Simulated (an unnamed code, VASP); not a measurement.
## TlI2 in VASP and in the unnamed code

```
CELL_PARAMETERS angstrom
-2.84969 2.84969 4.67105
2.84969 -2.84969 4.67105
2.84969 2.84969 -4.67105
ATOMIC_POSITIONS crystal
Tl 0.00000 0.00000 0.00000
I 0.66740 0.66740 0.00000
I 0.33260 0.33260 0.00000
```

Alike in both runs: functional PBE; k mesh 6 × 6 × 6; occupations gaussian, width 0.1 eV; no spin polarisation.

The unnamed code relaxed the structure, and its values are those at the end. VASP's run is a single point on that final structure, the one shown.

|  | VASP | unnamed code |
| --- | --- | --- |
| version | VASP 6.6.1 | unnamed code |
| potentials or method | VASP PAW PBE potentials, release 64 (Tl_d, I) | scalar-relativistic, plane waves, PAW |
| plane-wave cutoff (eV) | 520 | 420 |
| valence electrons in the cell | 27 | 47 |

The unnamed code gave:

| Quantity | Value |
| --- | --- |
| gap on the k mesh at the Fermi level (eV) | none |
| pressure (GPa) | -0.1 |
| rms of the force components (eV/Å) | 0.004 |

Which values does VASP return?

gap on the k mesh at the Fermi level (eV): none; pressure (GPa): -0.1; rms of the force components (eV/Å): 0.007.

A gap of «none» marks a metal or a gap that the smearing closes. VASP's potentials hold 27 valence electrons a cell and the unnamed code's 47, so a difference there can come from the potentials and not from the codes.

Spin-orbit coupling is off throughout.

Run times:

- unnamed code: 101 s of wall time on 1 thread of an Arm Neoverse V1, started by `dft run input.yaml --threads 1 --pin off --max-ram 2560MiB --backend cpu --events-out ev --progress --plain --runs-dir out`.

Each time is that of a single run on a host shared with other jobs, which can slow it. The unnamed code's time covers its whole relaxation, of 14 steps. The unnamed code was a development build. These times show the scale of the cost.
